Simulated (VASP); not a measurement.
InSb:

```
In Sb
1.0
     0.00000    3.23910    3.23910
     3.23910    0.00000    3.23910
     3.23910    3.23910    0.00000
In Sb
1 1
Direct
  0.00000 0.00000 0.00000
  0.75000 0.75000 0.75000
```

- Program: VASP 6.6.1
- Task: relaxation of cell and atoms
- Functional: r2SCAN
- Potentials or basis: VASP PAW PBE potentials, release 64 (In_d, Sb)
- Cutoff: 550 eV
- k mesh: 12 × 12 × 12
- Occupations: tetrahedron
- Spin: no spin polarisation

At the start: pressure 1.7 GPa; volume 33.98 Å³/atom.

Where does the relaxation end?

Over 3 steps the energy falls by 6.3 meV/atom and the volume is 35.22 Å³/atom (+3.6 %); space group F-43m (No. 216, to 0.1 Å) before and after.

The path:
```
step  energy change (eV)  largest force (eV/Å)  pressure (GPa)  volume (Å³)
   1              0.0000                0.0000            1.71        67.97
   2             -0.0102                0.0000           -0.67        71.59
   3             -0.0126                0.0000            0.00        70.44
```

Final structure:
```xyz
2
Lattice="0.0000 3.2778 3.2778 3.2778 0.0000 3.2778 3.2778 3.2778 0.0000" Properties=species:S:1:pos:R:3 pbc="T T T"
In    0.0000    0.0000    0.0000
Sb    4.9168    4.9168    4.9168
```

Caveat: the PAW data sets were made with another functional, which shifts forces and pressure a little.

The r2SCAN cell relaxation behind this (2 atoms in its input) took 39 min of wall time on one MPI rank of AMD EPYC 9755. Command: `mpirun -np 1 vasp_std > vasp.out`. The host was shared, so the time is rough.
